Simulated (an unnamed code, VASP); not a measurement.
## Ir4Pt in VASP and in the unnamed code

Contents of INCAR:

```
ALGO = Normal
DIPOL = 0.5 0.5 0.500
EDIFF = 1E-6
ENCUT = 520
GGA = CA
IDIPOL = 3
ISIF = 2
ISMEAR = -1
LASPH = T
LCHARG = T
LDIPOL = T
LELF = T
LREAL = F
LVACPOTAV = T
LVHAR = T
LWAVE = F
NBANDS = 31
NELM = 80
PREC = Accurate
SIGMA = 0.08
```

KPOINTS

```
k-points
0
Gamma
  15 15 1
```

Contents of POSCAR:

```
Ir4Pt
1.0
    2.6954010160      0.0000000000      0.0000000000
   -1.3477005080      2.3342857532      0.0000000000
    0.0000000000      0.0000000000     24.8031000000
Ir Pt
4 1
Direct
    0.8333333333      0.1666666667      0.3246532189
    0.1666666667      0.8333333333      0.4114604757
    0.8333333333      0.1666666667      0.5885395247
    0.1666666667      0.8333333333      0.6753467814
    0.5000000000      0.5000000000      0.4999999993
```

Input for the unnamed code:

```yaml
crystal:
  lattice:
    - [2.695401016, 0.0, 0.0]
    - [-1.347700508, 2.3342857532, 0.0]
    - [0.0, 0.0, 24.8031]
  atoms:
    - { symbol: Ir, position: [0.8333333333, 0.1666666667, 0.3246532189] }
    - { symbol: Ir, position: [0.1666666667, 0.8333333333, 0.4114604757] }
    - { symbol: Pt, position: [0.5, 0.5, 0.4999999993] }
    - { symbol: Ir, position: [0.8333333333, 0.1666666667, 0.5885395247] }
    - { symbol: Ir, position: [0.1666666667, 0.8333333333, 0.6753467814] }
kpoints:
  mp_grid: { grid: [15, 15, 1] }
scf:
  occupations: { method: fermi_dirac, width: 0.08 }
hamiltonian:
  xc: lda
  pseudopotentials: { kind: paw }
output:
  forces: true
  stress: true
  eigenvalues: true
efield:
  axis: 3
  amplitude: 0
  dipole_correction: true
```

Alike in both runs: task single point; functional LDA; k mesh 15 × 15 × 1; occupations fermi-dirac, width 0.08 eV; no spin polarisation.

|  | VASP | unnamed code |
| --- | --- | --- |
| version | VASP 6.6.1 | unnamed code |
| potentials or method | VASP PAW LDA potentials, release 64 (Ir, Pt) | PAW with the unnamed code's default frozen-core files, scalar-relativistic |
| plane-wave cutoff (eV) | 520 | 420 |
| valence electrons in the cell | 46 | 86 |

|  | VASP | unnamed code | unnamed code less VASP |
| --- | --- | --- | --- |
| rms of the force components (eV/Å) | 0.269 | 0.295 | +0.0263 |

LDA's correlation is that of Perdew and Zunger in VASP and of Perdew and Wang (1992) in the unnamed code. VASP's potentials hold 46 valence electrons a cell and the unnamed code's 86, so a difference there can come from the potentials and not from the codes.

Spin-orbit coupling is off throughout.

Run times:

- unnamed code: 5.6 s of wall time on 2 threads of an Intel Xeon 6975P-C (Granite Rapids), started by `dft run input.yaml --threads 2 --pin off --max-ram 4096MiB --backend cpu --events-out ev --progress --plain --runs-dir out`.

Each time is that of a single run on a shared host, so it is rough. A time includes anything else that the run computed. The unnamed code was a development build. These times show the scale of the cost.
